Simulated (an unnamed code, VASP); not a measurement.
**Cr2W in VASP and in the unnamed code**

```
CELL_PARAMETERS angstrom
4.39850 0.00000 0.00000
-2.19925 3.80921 0.00000
0.00000 0.00000 2.43302
ATOMIC_POSITIONS crystal
Cr 0.33333 0.66667 0.50000
Cr 0.66667 0.33333 0.50000
W 0.00000 0.00000 0.00000
```

Alike in both runs: functional PBE; k mesh 6 × 6 × 6; occupations gaussian, width 0.1 eV; no spin polarisation.

The unnamed code relaxed the structure, and its values are those at the end. VASP's run is a single point on that final structure, the one shown.

```csv
,VASP,unnamed code
version,VASP 6.6.1,unnamed code
potentials or method,"VASP PAW PBE potentials, release 64 (Cr_pv, W_sv)","scalar-relativistic, plane waves, PAW"
plane-wave cutoff (eV),520,420
valence electrons in the cell,38,42
```

```tsv
	VASP	unnamed code	unnamed code less VASP
gap on the k mesh at the Fermi level (eV)	none	none	-
pressure (GPa)	0.2	0.1	-0.11
```

A gap of «none» marks a metal or a gap that the smearing closes. VASP's potentials hold 38 valence electrons a cell and the unnamed code's 42, so a difference there can come from the potentials and not from the codes.

The k mesh is coarse, so the values compare programs but aren't converged. Spin-orbit coupling is off throughout.

Time and hardware:

|  | VASP | unnamed code |
| --- | --- | --- |
| wall time | not given | 23 s |
| run on | 1 core | 1 thread |
| processor | virtual AMD Turin | Intel Xeon 6975P-C (Granite Rapids) |
| launch command | `mpirun -np 1 vasp_std > vasp.out` | `dft run input.yaml --threads 1 --pin off --max-ram 2560MiB --backend cpu --events-out ev --progress --plain --runs-dir out` |

Each time is that of a single run on a shared host, so it is rough. The unnamed code's time covers its whole relaxation, of 22 steps. The unnamed code was a development build.
